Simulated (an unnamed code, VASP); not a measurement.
One calculation of Ge2Sb2Te5, two programs

```
Ge Sb Te
1.0
     4.52953    0.00000    0.00000
    -2.26477    3.92269    0.00000
     0.00000    0.00000   16.03002
Ge Sb Te
2 2 5
Direct
  0.00000 0.00000 0.33132
  0.00000 0.00000 0.66868
  0.33333 0.66667 0.11210
  0.66667 0.33333 0.88790
  0.00000 0.00000 0.00000
  0.33333 0.66667 0.79143
  0.66667 0.33333 0.20857
  0.33333 0.66667 0.40960
  0.66667 0.33333 0.59040
```

Alike in both runs: task single point; functional PBE; k mesh 12 × 12 × 2; occupations gaussian, width 0.03 eV; no spin polarisation.

```csv
,VASP,unnamed code
version,VASP 6.6.1,unnamed code
potentials or method,"VASP PAW PBE potentials, release 64 (Ge_d, Sb, Te)","scalar-relativistic, plane waves, PAW"
plane-wave cutoff (eV),520,420
valence electrons in the cell,68,138
```

|  | VASP | unnamed code | unnamed code less VASP |
| --- | --- | --- | --- |
| gap on the k mesh at the Fermi level (eV) | none | none | - |
| pressure (GPa) | -0.5 | -0.5 | +0.02 |
| traceless stress, the component that is largest in VASP (GPa) | 3.09 | 3.11 | +0.022 |
| rms of the force components (eV/Å) | 0.103 | 0.100 | -0.0030 |

Atom by atom the forces differ by 0.005 eV/Å (rms over components). A gap of «none» marks a metal or a gap that the smearing closes. With one functional, cell and mesh, what is left measures potentials, basis and numerics. VASP's potentials hold 68 valence electrons a cell and the unnamed code's 138, so a difference there can come from the potentials and not from the codes.

Spin-orbit coupling is off throughout.

Run times:

|  | VASP | unnamed code |
| --- | --- | --- |
| wall time | not given | 11 s |
| run on | 1 core | 2 threads |
| processor | AMD EPYC 9R45 (Zen 5) | Intel Xeon 6975P-C (Granite Rapids) |
| launch command | `mpirun -np 1 vasp_std > vasp.out` | `dft run input.yaml --threads 2 --pin off --max-ram 4096MiB --backend cpu --events-out ev --progress --plain --runs-dir out` |

Each time is that of a single run on a shared host, so it is rough. A run may also have computed things that aren't shown. The unnamed code was a development build. These times show the scale of the cost.
